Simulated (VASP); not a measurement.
# Sn2Ge (P-3m1) in VASP: relaxation of cell and atoms with PBE

Aim: the relaxation of cell and atoms of Sn2Ge with PBE.

All numbers are computed with VASP 6.6.1; they aren't measurements. Logs are shortened: lines on timing, memory, paths and dates and some standing lists are left out, and cuts for length are marked.

**1. The cell of the first run**

It takes space group P-3m1 (No. 164, trigonal). Conventional cell: a = 4.333 Å, b = 4.333 Å, c = 10.613 Å, α = 90.00°, β = 90.00°, γ = 120.00°. Within 3.5 Å of Ge (site symmetry 3m) lie 1 Sn at 2.65 Å and 3 Ge at 2.65 Å. Within 3.5 Å of Sn (site symmetry 3m) lie 3 Sn at 2.65 Å and 1 Ge at 2.65 Å. Sn (site symmetry 3m) has 4 Sn at 2.65 Å within 3.5 Å.

**2. Relaxation of cell and atoms, PBE**

File INCAR:

```
  PREC = Accurate
  ENCUT = 600
  EDIFF = 1E-6
  ISMEAR = -1
  SIGMA = 0.02
  LREAL = F
  LASPH = T
  NELM = 100
  ALGO = Normal
  ISIF = 3
  LWAVE = F
  LCHARG = F
  GGA = PE
  IBRION = 2
  NSW = 80
  EDIFFG = -0.005
```

File KPOINTS:

```
Automatic mesh
0
Gamma
  6 6 2
```

File POSCAR:

```
Sn2Ge
1.0
    4.3328751895      0.0000000000      0.0000000000
   -2.1664375947      3.7523799855      0.0000000000
    0.0000000000      0.0000000000     10.6133333333
Ge Sn
2 4
Direct
    0.6666666667      0.3333333333      0.5416666667
    0.3333333333      0.6666666667      0.4583333333
    0.3333333333      0.6666666667      0.2083333333
    0.0000000000      0.0000000000      0.8750000000
    0.0000000000      0.0000000000      0.1250000000
    0.6666666667      0.3333333333      0.7916666667
```

Potentials or basis: VASP PAW PBE potentials, release 64 (Ge_d, Sn_d).

Started as:

```sh
> cat potpaw_PBE.64/Ge_d/POTCAR potpaw_PBE.64/Sn_d/POTCAR > POTCAR
> mpirun -np 1 vasp_std > vasp.out
```

OUTCAR:

```text
PREC = Accurate
   ENCUT = 600
   EDIFF = 1E-6
   ISMEAR = -1
   LREAL = F
   LASPH = T
   NELM = 100
   ISIF = 3
   GGA = PE
   IBRION = 2
   NSW = 80
   EDIFFG = -0.005

 ion  position               nearest neighbor table
   1  0.667  0.333  0.542-   6 2.65   2 2.65   2 2.65   2 2.65
   2  0.333  0.667  0.458-   3 2.65   1 2.65   1 2.65   1 2.65
   3  0.333  0.667  0.208-   5 2.65   2 2.65   5 2.65   5 2.65
   4  0.000  0.000  0.875-   6 2.65   5 2.65   6 2.65   6 2.65
   5  0.000  0.000  0.125-   3 2.65   4 2.65   3 2.65   3 2.65
   6  0.667  0.333  0.792-   4 2.65   1 2.65   4 2.65   4 2.65

  LATTYP: Found a hexagonal cell.
 ALAT       =     4.3328751895
 C/A-ratio  =     2.4494897428

  Lattice vectors:

 A1 = (   4.3328751895,   0.0000000000,   0.0000000000)
 A2 = (  -2.1664375947,   3.7523799855,   0.0000000000)
 A3 = (   0.0000000000,   0.0000000000,  10.6133333333)

Analysis of symmetry for initial positions (statically):
=====================================================================
 Subroutine PRICEL returns:
 Original cell was already a primitive cell.

 Routine SETGRP: Setting up the symmetry group for a
 hexagonal supercell.

 Subroutine GETGRP returns: Found 12 space group operations
 (whereof 12 operations were pure point group operations)
 out of a pool of 24 trial point group operations.

The static configuration has the point symmetry D_3d.

Analysis of symmetry for dynamics (positions and initial velocities):
=====================================================================
 Subroutine PRICEL returns:
 Original cell was already a primitive cell.

 Routine SETGRP: Setting up the symmetry group for a
 hexagonal supercell.

 Subroutine GETGRP returns: Found 12 space group operations
 (whereof 12 operations were pure point group operations)
 out of a pool of 24 trial point group operations.

The dynamic configuration has the point symmetry D_3d.

 Subroutine INISYM returns: Found 12 space group operations
 (whereof 12 operations are pure point group operations),
 and found     1 'primitive' translations

----------------------------------------------------------------------------------------

                                     Primitive cell

  volume of cell :     172.5579

  direct lattice vectors                    reciprocal lattice vectors
     4.332875190  0.000000000  0.000000000     0.230793632  0.133248765  0.000000000
    -2.166437595  3.752379986  0.000000000     0.000000000  0.266497531  0.000000000
     0.000000000  0.000000000 10.613333333     0.000000000  0.000000000  0.094221106

  length of vectors
     4.332875190  4.332875189 10.613333333     0.266497531  0.266497531  0.094221106

  position of ions in fractional coordinates (direct lattice)
     0.666666667  0.333333333  0.541666667
     0.333333333  0.666666667  0.458333333
     0.333333333  0.666666667  0.208333333
     0.000000000  0.000000000  0.875000000
     0.000000000  0.000000000  0.125000000
     0.666666667  0.333333333  0.791666667

  ion indices of the primitive-cell ions
   primitive index   ion index
                 1           1
                 2           2
                 3           3
                 4           4
                 5           5
                 6           6

----------------------------------------------------------------------------------------

 KPOINTS: Automatic mesh

Automatic generation of k-mesh.
 Grid dimensions read from file:
 generate k-points for:    6    6    2

 Generating k-lattice:

  Cartesian coordinates                     Fractional coordinates (reciprocal lattice)
     0.038465605  0.022208128  0.000000000     0.166666667  0.000000000  0.000000000
     0.000000000  0.044416255  0.000000000     0.000000000  0.166666667  0.000000000
     0.000000000  0.000000000  0.047110553     0.000000000  0.000000000  0.500000000

  Length of vectors
     0.044416255  0.044416255  0.047110553

  Shift w.r.t. Gamma in fractional coordinates (k-lattice)
     0.000000000  0.000000000  0.000000000

 Subroutine IBZKPT returns following result:
 ===========================================

 Found     14 irreducible k-points:

 Following reciprocal coordinates:
            Coordinates               Weight
  0.000000  0.000000  0.000000      1.000000
  0.166667 -0.000000  0.000000      6.000000
  0.333333 -0.000000  0.000000      6.000000
  0.500000  0.000000  0.000000      3.000000
  0.166667  0.166667  0.000000      6.000000
  0.333333  0.166667  0.000000     12.000000
  0.333333  0.333333  0.000000      2.000000
  0.000000  0.000000  0.500000      1.000000
  0.166667 -0.000000  0.500000      6.000000
  0.333333 -0.000000  0.500000      6.000000
  0.500000  0.000000  0.500000      3.000000
  0.166667  0.166667  0.500000      6.000000
  0.333333  0.166667  0.500000     12.000000
  0.333333  0.333333  0.500000      2.000000
   k-points           NKPTS =     14   k-points in BZ     NKDIM =     14   number of bands    NBANDS=     50
   number of dos      NEDOS =    301   number of ions     NIONS =      6
   total plane-waves  NPLWV = 116640
   dimension x,y,z NGX =    36 NGY =   36 NGZ =   90
   dimension x,y,z NGXF=    72 NGYF=   72 NGZF=  180
   ions per type =               2   4
   NGX,Y,Z   is equivalent  to a cutoff of  13.81, 13.81, 14.10 a.u.
   NGXF,Y,Z  is equivalent  to a cutoff of  27.63, 27.63, 28.19 a.u.
 SYSTEM =  unknown system
   PREC   = accura    normal or accurate (medium, high low for compatibility)
   ISTART =      0    job   : 0-new  1-cont  2-samecut
   ICHARG =      2    charge: 1-file 2-atom 10-const
   ISPIN  =      1    spin polarized calculation?
   LNONCOLLINEAR =      F non collinear calculations
   LSORBIT =      F    spin-orbit coupling
   LASPH  =      T    aspherical Exc in radial PAW
   ENCUT  =  600.0 eV  44.10 Ry    6.64 a.u.   8.65  8.65 21.20*2*pi/ulx,y,z
   NELM   =    100;   NELMIN=  2; NELMDL= -5     # of ELM steps
   EDIFF  = 0.1E-05   stopping-criterion for ELM
   LREAL  =      F    real-space projection
   EDIFFG = -.5E-02   stopping-criterion for IOM
   NSW    =     80    number of steps for IOM
   IBRION =      2    ionic relax: 0-MD 1-quasi-New 2-CG
   NFREE  =      1    steps in history (QN), initial steepest desc. (CG)
   ISIF   =      3    stress and relaxation
   ISYM   =      2    0-nonsym 1-usesym 2-fastsym
   POTIM  = 0.5000    time-step for ionic-motion
   TEBEG  =    0.0;   TEEND  =   0.0 temperature during run
   PSTRESS=    0.0 pullay stress
   NELECT =      84.0000    total number of electrons
   NUPDOWN=      -1.0000    fix difference up-down
   EMIN   =  10.00;   EMAX   =-10.00  energy-range for DOS
   EFERMI =   0.00;   METHOD = LEGACY
   ISMEAR =    -1;   SIGMA  =   0.02  broadening in eV -4-tet -1-fermi 0-gaus
   EFERMI_NEDOS =   21; number of points for ismear=-14 and -15
   IALGO  =     38    algorithm
   IMIX   =      4    mixing-type and parameters
     AMIX     =   0.40;   BMIX     =  1.00
     AMIX_MAG =   1.60;   BMIX_MAG =  1.00
  volume/ion in A,a.u.               =      28.76       194.08
  Fermi-wavevector in a.u.,A,eV,Ry     =   1.287823  2.433633 22.565116  1.658489
  Thomas-Fermi vector in A             =   2.419814
   LORBIT       =      0    0 simple, 1 ext, 2 COOP (PROOUT), +10 PAW based schemes
   GGA     = PE    functional components
   LHFCALC =     F    Hartree Fock is set to
   AEXX    =    0.0000 exact exchange contribution
   IVDW    =     0    specifies the selected vdW correction
   LEPSILON=     F    determine dielectric tensor
   LRPA    =     F    only Hartree local field effects (RPA)
 conjugate gradient relaxation of ions
 non-spin polarized calculation
  energy-cutoff  :      600.00
  volume of cell :      172.56
 maximum number of plane-waves:      5792
 NGX is ok and might be reduce to    36
   NGX = 17   NGY = 17   NGZ = 43

--------------------------------------- Ionic step        1  -------------------------------------------

 number of electron      84.0000002 magnetization

 Free energy of the ion-electron system (eV)
  ---------------------------------------------------
  ext. energy  EPLUGINS =         0.00000000
  ---------------------------------------------------
  free energy    TOTEN  =       -23.03752207 eV

  energy without entropy =      -23.03631837  energy(sigma->0) =      -23.03692022

 E-fermi :   6.0582     XC(G=0):  -9.3894

 val. band max:        5.8766876713   @ k =   0.0000   0.0000   0.5000
 cond. band min:       6.0744964732   @ k =   0.5000   0.0000   0.5000
 fundamental gap:      0.1978088019
 Fermi energy:         6.0582014722

 k-point     1 :       0.0000    0.0000    0.0000
  band No.  band energies     occupation
      1     -18.6439      2.00000
      2     -18.6439      2.00000
      3     -18.6051      2.00000
      4     -18.6051      2.00000
      5     -18.5851      2.00000
      6     -18.5742      2.00000
[... 844 lines left out ...]
  FREE ENERGIE OF THE ION-ELECTRON SYSTEM (eV)
  ---------------------------------------------------
  free  energy   TOTEN  =       -23.7226607836 eV

  energy  without entropy=      -23.7206271905  energy(sigma->0) =      -23.72164399

[... ionic steps 4 to 24 ...]

--------------------------------------- Ionic step       25  -------------------------------------------

 number of electron      84.0000022 magnetization

------------------------ aborting loop because EDIFF is reached ----------------------------------------

  FORCE on cell =-STRESS in cart. coord.  units (eV):
  Direction    XX          YY          ZZ          XY          YZ          ZX
  --------------------------------------------------------------------------------------
  -------------------------------------------------------------------------------------
  Total        0.0144299      0.0144299      0.0430695      0.0000000     -0.0000000      0.0000000
  in kB        0.1183353      0.1183353      0.3532011      0.0000000     -0.0000000      0.0000000
  external PRESSURE =       0.1966239 kB  Pullay stress =       0.0000000 kB
[... 65 lines left out ...]
  energy  without entropy=      -23.8666495158  energy(sigma->0) =      -23.86687430

--------------------------------------- Ionic step       27  -------------------------------------------

 number of electron      84.0000022 magnetization

 Free energy of the ion-electron system (eV)
  ---------------------------------------------------
  ext. energy  EPLUGINS =         0.00000000
  ---------------------------------------------------
  free energy    TOTEN  =       -23.86709902 eV

  energy without entropy =      -23.86665394  energy(sigma->0) =      -23.86687648

 E-fermi :   4.6685     XC(G=0):  -8.8465

 val. band max:        4.5823578266   @ k =   0.1667  -0.0000   0.5000
 cond. band min:       4.7350819861   @ k =   0.0000   0.0000   0.0000
 fundamental gap:      0.1527241595
 Fermi energy:         4.6685250258

 k-point     1 :       0.0000    0.0000    0.0000
  band No.  band energies     occupation
      1     -20.1035      2.00000
      2     -20.1035      2.00000
      3     -20.0751      2.00000
      4     -20.0751      2.00000
      5     -20.0728      2.00000
      6     -20.0319      2.00000
[... 764 lines left out ...]
  FREE ENERGIE OF THE ION-ELECTRON SYSTEM (eV)
  ---------------------------------------------------
  free  energy   TOTEN  =       -23.8670990237 eV

  energy  without entropy=      -23.8666539427  energy(sigma->0) =      -23.86687648

 reached required accuracy - stopping structural energy minimisation
```

It took 33 min on 1 thread of Intel Xeon Platinum 8488C (Sapphire Rapids), shared host; peak memory 0.42 GiB.

What came out:

| Property | Result |
| --- | --- |
| Free energy | -23.8671 eV |
| Relaxed volume | 32.58 Å³/atom |
| Relaxed cell | a = 4.511 Å, b = 4.511 Å, c = 11.092 Å, α = 90.00°, β = 90.00°, γ = 120.00° |
| Space group after relaxing (to 0.05 Å) | P-3m1 (No. 164) |
| Energy gained by relaxing | 138.3 meV/atom |
| Ionic steps | 27 |
| Pressure after relaxing | 0.0 GPa |
| Largest force after relaxing | 0.004 eV/Å |
| Band gap on the k mesh | zero (band 42 reaches 4.91 eV, above the bottom of band 43 at 4.45 eV) |

Forces on the atoms (eV/Å):
```
Ge   0.000  0.000  0.004
Ge   0.000  0.000 -0.004
Sn   0.000  0.000  0.001
Sn   0.000  0.000 -0.002
Sn   0.000  0.000  0.002
Sn   0.000  0.000 -0.001
```

The path:
| step | energy change (eV) | largest force (eV/Å) | pressure (GPa) | volume (Å³) |
| --- | --- | --- | --- | --- |
| 1 | 0.0000 | 1.2958 | 8.03 | 172.56 |
| 2 | -0.6133 | 0.4060 | -2.27 | 211.09 |
| 3 | -0.6851 | 0.5792 | -0.41 | 199.90 |
| 4 | -0.7407 | 0.5259 | -0.32 | 198.78 |
| 5 | -0.8152 | 0.3345 | 0.07 | 195.42 |
| 6 | -0.8211 | 0.2014 | 0.01 | 195.27 |
| 7 | -0.8287 | 0.0358 | 0.01 | 195.34 |
| 8 | -0.8287 | 0.0343 | 0.02 | 195.34 |
| 9 | -0.8294 | 0.0149 | -0.04 | 195.50 |
| 10 | -0.8295 | 0.0080 | -0.05 | 195.57 |
| 11 | -0.8295 | 0.0095 | -0.06 | 195.60 |
| 12 | -0.8295 | 0.0135 | 0.09 | 195.12 |
| 13 | -0.8296 | 0.0134 | 0.00 | 195.32 |
| 14 | -0.8296 | 0.0118 | 0.02 | 195.31 |
| 15 | -0.8296 | 0.0140 | -0.02 | 195.32 |
| 16 | -0.8296 | 0.0059 | 0.03 | 195.24 |
| 17 | -0.8296 | 0.0084 | 0.02 | 195.28 |
| 18 | -0.8296 | 0.0040 | 0.01 | 195.32 |
| 19 | -0.8296 | 0.0041 | 0.01 | 195.35 |
| 20 | -0.8296 | 0.0104 | -0.01 | 195.41 |
| 21 | -0.8296 | 0.0056 | 0.00 | 195.36 |
| 22 | -0.8296 | 0.0083 | -0.02 | 195.39 |
| 23 | -0.8296 | 0.0052 | 0.01 | 195.37 |
| 24 | -0.8296 | 0.0069 | -0.02 | 195.38 |
| 25 | -0.8296 | 0.0051 | 0.02 | 195.37 |
| 26 | -0.8296 | 0.0060 | 0.01 | 195.37 |
| 27 | -0.8296 | 0.0044 | -0.02 | 195.46 |

Final structure:
```
Ge Sn
1.0
     4.51073    0.00000    0.00000
    -2.25537    3.90641    0.00000
     0.00000    0.00000   11.09241
Ge Sn
2 4
Direct
  0.66667 0.33333 0.53076
  0.33333 0.66667 0.46924
  0.33333 0.66667 0.22574
  0.00000 0.00000 0.87112
  0.00000 0.00000 0.12888
  0.66667 0.33333 0.77426
```

Caveat: spin-orbit coupling is left out, which moves the levels of the heavy elements.
